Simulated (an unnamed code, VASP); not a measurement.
## One calculation of Pt, two programs

The input INCAR:

```
SYSTEM = Pt
ALGO     = Normal         ! electronic algorithm
EDIFF    = 1E-7           ! SCF threshold, eV
ENCUT    = 520            ! plane-wave cutoff, eV
GGA      = PS             ! functional
ISIF     = 2              ! what is computed and relaxed
ISMEAR   = -1             ! smearing method
LASPH    = .True.         ! aspherical terms in the spheres
LCHARG   = .False.        ! write CHGCAR
LREAL    = .False.        ! projectors in reciprocal space
LWAVE    = .False.        ! write WAVECAR
NBANDS   = 39             ! bands
NELM     = 60             ! most SCF steps
PREC     = Accurate       ! precision mode
SIGMA    = 0.08           ! smearing width, eV
```

The input KPOINTS:

```
k-points
0
Gamma
  15 15 1
  0 0 0
```

File POSCAR:

```
Pt
1.0
    2.7711828927      0.0000000000      0.0000000000
    0.0000000000      2.7711828927      0.0000000000
    0.0000000000      0.0000000000     25.7976000000
Pt
6
Direct
    0.2500000000      0.2500000000      0.3122894661
    0.7500000000      0.7500000000      0.3862850948
    0.2500000000      0.2500000000      0.4620126887
    0.7500000000      0.7500000000      0.5379873109
    0.2500000000      0.2500000000      0.6137149055
    0.7500000000      0.7500000000      0.6877105339
```

Input for the unnamed code:

```yaml
crystal:
  lattice:
    - [2.7711828927, 0.0, 0.0]
    - [0.0, 2.7711828927, 0.0]
    - [0.0, 0.0, 25.7976]
  atoms:
    - { symbol: Pt, position: [0.25, 0.25, 0.3122894661] }
    - { symbol: Pt, position: [0.75, 0.75, 0.3862850948] }
    - { symbol: Pt, position: [0.25, 0.25, 0.4620126887] }
    - { symbol: Pt, position: [0.75, 0.75, 0.5379873109] }
    - { symbol: Pt, position: [0.25, 0.25, 0.6137149055] }
    - { symbol: Pt, position: [0.75, 0.75, 0.6877105339] }
kpoints:
  mp_grid: { grid: [15, 15, 1] }
scf:
  occupations: { method: fermi_dirac, width: 0.08 }
hamiltonian:
  xc: pbesol
  pseudopotentials: { kind: paw }
output:
  forces: true
  stress: true
  eigenvalues: true
  core_levels:
    shells: { Pt: ["4f"] }
    counted_from: fermi_level
    add_spin: false
```

Alike in both runs: task single point; functional PBEsol; k mesh 15 × 15 × 1; occupations fermi-dirac, width 0.08 eV; no spin polarisation.

```csv
,VASP,unnamed code
version,VASP 6.6.1,unnamed code
potentials or method,"VASP PAW PBE potentials, release 64 (Pt)","PAW with the unnamed code's default frozen-core files, scalar-relativistic"
plane-wave cutoff (eV),520,420
valence electrons in the cell,60,108
```

|  | VASP | unnamed code | unnamed code less VASP |
| --- | --- | --- | --- |
| rms of the force components (eV/Å) | 0.005 | 0.001 | -0.0038 |

VASP's potentials were made for PBE, not for PBEsol. Atom by atom the forces differ by 0.005 eV/Å (rms over components). VASP's potentials hold 60 valence electrons a cell and the unnamed code's 108, so a difference there can come from the potentials and not from the codes.

Neither program's run includes spin-orbit coupling.

Time and hardware:

|  | unnamed code | VASP |
| --- | --- | --- |
| wall time | 78 s | not given |
| run on | 2 threads | 1 core |
| processor | Intel Xeon Platinum 8375C (Ice Lake) | Intel Xeon 6975P-C (Granite Rapids) |
| launch command | `dft run input.yaml --threads 2 --pin off --max-ram 4096MiB --backend cpu --events-out ev --progress --plain --runs-dir out` | `mpirun -np 1 vasp_std > vasp.out` |

Each run was timed once on a shared host, so it is rough. A time includes anything else that the run computed. The unnamed code was a development build.
